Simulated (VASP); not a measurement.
# Te in VASP: settings compared, part 2 of 2

VASP 6.6.1. Earlier steps stand in the parts before.

## Step 3: Single point, PBE

INCAR

```
PREC = Accurate ; ENCUT = 520
EDIFF = 1E-7 ; ISMEAR = 0
SIGMA = 0.01 ; LREAL = False
LASPH = True ; NELM = 100
ALGO = Normal ; ISIF = 2
LWAVE = False ; LCHARG = False
GGA = PE ; NBANDS = 9
```

KPOINTS

```
Automatic mesh
0
Gamma
  7 7 7
```

POSCAR

```
Te
1.0
    2.3059043427      1.3313144930      1.6909537039
   -2.3059043427      1.3313144930      1.6909537039
    0.0000000000     -2.6626289860      1.6909537039
Te
1
Direct
    0.5000000000      0.5000000000      0.5000000000
```

Potentials or basis: VASP PAW PBE potentials, release 64 (Te).

Command:

```sh
cat potpaw_PBE.64/Te/POTCAR > POTCAR
mpirun -np 1 vasp_std > vasp.out
```

OUTCAR:

```text
PREC = Accurate
   ENCUT = 520
   EDIFF = 1E-7
   ISMEAR = 0
   LREAL = False
   LASPH = True
   NELM = 100
   ISIF = 2
   GGA = PE

 ion  position               nearest neighbor table
   1  0.500  0.500  0.500-

  LATTYP: Found a trigonal (rhomboedric) cell.
 ALAT       =     3.1541904739
 COS(alpha) =    -0.0688991668

  Lattice vectors:

 A1 = (   2.3059043427,   1.3313144930,   1.6909537039)
 A2 = (  -2.3059043427,   1.3313144930,   1.6909537039)
 A3 = (   0.0000000000,  -2.6626289860,   1.6909537039)
[... 466 lines left out ...]
      9      22.9868      0.00000

 [... further k-points ...]

------------------------ aborting loop because EDIFF is reached ----------------------------------------

  FORCE on cell =-STRESS in cart. coord.  units (eV):
  Direction    XX          YY          ZZ          XY          YZ          ZX
  --------------------------------------------------------------------------------------
  -------------------------------------------------------------------------------------
  Total        0.3633706      0.3633706      0.5532296      0.0000000     -0.0000000     -0.0000000
  in kB       18.6919869     18.6919869     28.4584387      0.0000000     -0.0000000     -0.0000000
  external PRESSURE =      21.9474708 kB  Pullay stress =       0.0000000 kB

 VOLUME and BASIS-vectors are now :
 -----------------------------------------------------------------------------
  energy-cutoff  :      520.00
  volume of cell :       31.15
      direct lattice vectors                 reciprocal lattice vectors
     2.305904343  1.331314493  1.690953704     0.216834667  0.125189553  0.197127415
    -2.305904343  1.331314493  1.690953704    -0.216834667  0.125189553  0.197127415
     0.000000000 -2.662628986  1.690953704     0.000000000 -0.250379107  0.197127415

 POSITION                                       TOTAL-FORCE (eV/Angst)
 -----------------------------------------------------------------------------------
      0.00000      0.00000      2.53643         0.000000      0.000000     -0.000000
 -----------------------------------------------------------------------------------
    total drift:                                0.000000      0.000000     -0.000000

  FREE ENERGIE OF THE ION-ELECTRON SYSTEM (eV)
  ---------------------------------------------------
  free  energy   TOTEN  =        -3.0519248612 eV

  energy  without entropy=       -3.0517447587  energy(sigma->0) =       -3.05183481
```

OSZICAR:

```text
N       E                     dE             d eps       ncg     rms          rms(c)
DAV:   1     0.169987841225E+02    0.16999E+02   -0.26287E+03   792   0.545E+02
DAV:   2    -0.251715047900E+01   -0.19516E+02   -0.18549E+02  1050   0.717E+01
DAV:   3    -0.304400229243E+01   -0.52685E+00   -0.52429E+00   975   0.148E+01
DAV:   4    -0.304755889421E+01   -0.35566E-02   -0.35565E-02  1128   0.140E+00
DAV:   5    -0.304759128786E+01   -0.32394E-04   -0.32393E-04  1001   0.103E-01    0.775E+00
DAV:   6    -0.305011100246E+01   -0.25197E-02   -0.72207E-04  1014   0.185E-01    0.474E+00
DAV:   7    -0.305189016128E+01   -0.17792E-02   -0.17024E-03   875   0.283E-01    0.862E-02
DAV:   8    -0.305191909824E+01   -0.28937E-04   -0.39174E-05  1079   0.411E-02    0.392E-02
DAV:   9    -0.305192480287E+01   -0.57046E-05   -0.11357E-05   878   0.204E-02    0.122E-02
DAV:  10    -0.305192486124E+01   -0.58371E-07   -0.22474E-07  1027   0.308E-03
   1 F= -.30519249E+01 E0= -.30518348E+01  d E =-.180103E-03
```

stdout:

```text
POSCAR found type information on POSCAR Te
 POSCAR found :  1 types and       1 ions
 scaLAPACK will be used
 LDA part: xc-table for (Slater+PW92), standard interpolation
 POSCAR, INCAR and KPOINTS ok, starting setup
 FFT: planning ... GRIDC
 FFT: planning ... GRID_SOFT
 FFT: planning ... GRID
 WAVECAR not read
 entering main loop
```

It took 3.2 s on 1 thread of AMD EPYC 9R45 (Zen 5), shared host; peak memory 0.11 GiB.

Results:

| Quantity | Value |
| --- | --- |
| Free energy | -3.0519 eV |
| Pressure | 2.2 GPa |
| Band gap on the k mesh | zero (bands 3 and 4 overlap by 4.88 eV) |

Levels at points of the mesh, in eV from the Fermi level:
```csv
k point,band 1,band 2,band 3,band 4,band 5,band 6
"(0.00, 0.00, 0.00)",-14.14,0.80,1.28,1.28,5.90,5.90
```

Caveat: spin-orbit coupling is left out, which moves the levels of the heavy elements.

## Step 4: Single point, PBE

INCAR

```
PREC     = Accurate       # precision mode
ENCUT    = 520            # plane-wave cutoff, eV
EDIFF    = 1E-6           # SCF threshold, eV
ISMEAR   = 0              # smearing method
SIGMA    = 0.005          # smearing width, eV
LREAL    = False          # projectors in reciprocal space
LASPH    = True           # aspherical terms in the spheres
NELM     = 100            # most SCF steps
ALGO     = Normal         # electronic algorithm
ISIF     = 2              # what is computed and relaxed
LWAVE    = False          # write WAVECAR
LCHARG   = False          # write CHGCAR
GGA      = PE             # functional
NBANDS   = 9              # bands
```

KPOINTS is that of step 3.

POSCAR is that of step 3.

Command:

```sh
cat potpaw_PBE.64/Te/POTCAR > POTCAR
mpirun -np 1 vasp_std > vasp.out
```

Run time: 3.1 s. Hardware: 1 thread of AMD EPYC 9R45 (Zen 5), shared host; peak memory 0.11 GiB.

The run converged. Its results:

```
Free energy            : -3.0518 eV
Pressure               : 2.2 GPa
Band gap on the k mesh : zero (bands 3 and 4 overlap by 4.88 eV)
```

Stress tensor (GPa, compression positive):
```
1.87 0.00 0.00
0.00 1.87 0.00
0.00 0.00 2.85
```

Levels at points of the mesh, in eV from the Fermi level:
```
           k point  band 1  band 2  band 3  band 4  band 5  band 6  band 7  band 8
(0.00, 0.00, 0.00)  -14.13    0.80    1.28    1.28    5.90    5.90    6.56   16.67
```

Caveat: spin-orbit coupling is left out, which moves the levels of the heavy elements.

## Step 5: Single point, r2SCAN

POSCAR

```
Te
1.0
    2.2857050000      1.3084100000      1.7231440000
   -2.2642260000      1.2957370000      1.7038320000
   -0.0002360000     -2.6597710000      1.7572810000
Te
1
Direct
    0.5014310000      0.4938640000      0.5031630000
```

INCAR.step1

```
SYSTEM = Te
ALGO = Normal
EDIFF = 1E-4
ENCUT = 520
GGA = PE
ISMEAR = 1
LASPH = .True.
LCHARG = .False.
LREAL = .False.
LWAVE = .True.
NBANDS = 9
NELM = 100
PREC = Accurate
SIGMA = 0.1
```

INCAR.step2

```
SYSTEM = Te
ALGO = Normal
EDIFF = 1E-6
ENCUT = 520
ISIF = 2
ISMEAR = 1
ISTART = 1
LASPH = .True.
LCHARG = .False.
LMIXTAU = .True.
LREAL = .False.
LWAVE = .False.
METAGGA = R2SCAN
NBANDS = 9
NELM = 100
PREC = Accurate
SIGMA = 0.1
```

KPOINTS

```
k-points
0
Gamma
  8 8 8
  0 0 0
```

Potentials or basis: VASP PAW PBE potentials, release 64 (Te).

Command:

```sh
cat potpaw_PBE.64/Te/POTCAR > POTCAR
cp INCAR.step1 INCAR
mpirun -np 1 vasp_std > vasp.out
cp INCAR.step2 INCAR
mpirun -np 1 vasp_std > vasp.out
```

OUTCAR:

```text
SYSTEM = Te
   EDIFF = 1E-6
   ENCUT = 520
   ISIF = 2
   ISMEAR = 1
   ISTART = 1
   LASPH = .True.
   LREAL = .False.
   METAGGA = R2SCAN
   NELM = 100
   PREC = Accurate

 ion  position               nearest neighbor table
   1  0.501  0.494  0.503-

  LATTYP: Found a triclinic cell.
 ALAT       =     4.3775453490
 B/A-ratio  =     0.7189686335
 C/A-ratio  =     1.0412024223
 COS(alpha) =     0.0063775621
 COS(beta)  =     0.5365565317
 COS(gamma) =     0.6861207785

[... 472 lines left out ...]
      8      20.0583      0.00000
      9      21.4176      0.00000

 [... further k-points ...]

------------------------ aborting loop because EDIFF is reached ----------------------------------------

  FORCE on cell =-STRESS in cart. coord.  units (eV):
  Direction    XX          YY          ZZ          XY          YZ          ZX
  --------------------------------------------------------------------------------------
  -------------------------------------------------------------------------------------
  Total        0.5070972      0.5327192      0.4679743      0.0494974      0.0459584      0.0345189
  in kB       26.0853593     27.4033707     24.0728572      2.5461759      2.3641249      1.7756717
  external PRESSURE =      25.8538624 kB  Pullay stress =       0.0000000 kB

 VOLUME and BASIS-vectors are now :
 -----------------------------------------------------------------------------
  energy-cutoff  :      520.00
  volume of cell :       31.15
      direct lattice vectors                 reciprocal lattice vectors
     2.285705000  1.308410000  1.723144000     0.218607032  0.127735648  0.193366436
    -2.264226000  1.295737000  1.703832000    -0.220971222  0.128973469  0.195180932
    -0.000236000 -2.659771000  1.757281000    -0.000110145 -0.250304897  0.190206500

 POSITION                                       TOTAL-FORCE (eV/Angst)
 -----------------------------------------------------------------------------------
      0.02778     -0.04230      2.58970         0.000000      0.000000      0.000000
 -----------------------------------------------------------------------------------
    total drift:                               -0.000000     -0.000000      0.000000

  FREE ENERGIE OF THE ION-ELECTRON SYSTEM (eV)
  ---------------------------------------------------
  free  energy   TOTEN  =       -25.3236357941 eV

  energy  without entropy=      -25.3237127763  energy(sigma->0) =      -25.32366145
```

OSZICAR.step1:

```text
N       E                     dE             d eps       ncg     rms          rms(c)
DAV:   1     0.177103625073E+02    0.17710E+02   -0.25398E+03  4696   0.534E+02
DAV:   2    -0.250734721721E+01   -0.20218E+02   -0.19330E+02  6208   0.723E+01
DAV:   3    -0.307534178497E+01   -0.56799E+00   -0.55899E+00  5769   0.151E+01
DAV:   4    -0.307988288707E+01   -0.45411E-02   -0.45407E-02  6536   0.153E+00
DAV:   5    -0.307993091562E+01   -0.48029E-04   -0.48028E-04  5933   0.122E-01    0.817E+00
DAV:   6    -0.308278521993E+01   -0.28543E-02   -0.60428E-04  6000   0.182E-01    0.498E+00
DAV:   7    -0.308479421645E+01   -0.20090E-02   -0.14665E-03  5053   0.281E-01    0.696E-02
DAV:   8    -0.308484022182E+01   -0.46005E-04   -0.37232E-05  5247   0.399E-02
   1 F= -.30848402E+01 E0= -.30847909E+01  d E =-.147846E-03
```

It took 68 s on 1 thread of AMD EPYC 9R45 (Zen 5), shared host; peak memory 0.17 GiB.

Results:

```yaml
Free_energy: -25.3236 eV
Pressure: 2.6 GPa
Band_gap_on_the_k_mesh: zero (bands 3 and 4 overlap by 5.57 eV)
```

Levels at points of the mesh, in eV from the Fermi level:
```
           k point  band 1  band 2  band 3  band 4  band 5  band 6  band 7
(0.00, 0.00, 0.00)  -14.64    0.90    1.32    1.66    6.17    6.39    7.50
(0.50, 0.00, 0.00)  -12.63   -6.68    2.48    3.11    8.02   10.01   10.46
(0.00, 0.50, 0.00)  -12.51   -6.73    2.56    2.95    8.06    9.93   10.35
(0.50, 0.50, 0.00)  -10.42   -5.27   -4.65    2.21    4.10   11.27   12.58
(0.00, 0.00, 0.50)  -12.79   -6.62    2.66    3.06    8.05   10.15   10.65
(0.50, 0.00, 0.50)  -10.71   -5.24   -4.73    2.18    4.46   11.40   13.17
(0.00, 0.50, 0.50)  -10.58   -5.27   -4.67    2.19    4.29   11.30   12.94
(0.50, 0.50, 0.50)   -8.34   -3.80   -3.51   -2.91    4.31    4.36    5.34
```

Caveat: the PAW data sets were made with another functional, which shifts forces and pressure a little; spin-orbit coupling is left out, which moves the levels of the heavy elements.

## Step 6: Summary

```csv
level,cell,k mesh,smearing,gap on the mesh (eV),pressure (GPa)
PBE,"a = 3.154 Å, angles 94.0°, 1 atom",7 × 7 × 7,gaussian 0.025 eV,none,2.2
PBE,"a = 3.154 Å, angles 94.0°, 1 atom",7 × 7 × 7,gaussian 0.01 eV,none,2.2
PBE,"a = 3.154 Å, angles 94.0°, 1 atom",7 × 7 × 7,gaussian 0.005 eV,none,2.2
r2SCAN,"a = 3.147, b = 3.116, c = 3.188 Å, angles 92.6, 92.6, 93.2°, 1 atom",8 × 8 × 8,methfessel-paxton 0.1 eV,none,2.6
```

Alike in all rows: task single point; potentials or basis VASP PAW PBE potentials, release 64 (Te); no spin polarisation; cutoff (eV) 520.

Caveats: spin-orbit coupling is left out, which moves the levels of the heavy elements; the PAW data sets were made with another functional, which shifts forces and pressure a little (at least some runs).

Absolute energies hang on the potentials; compare differences alone.
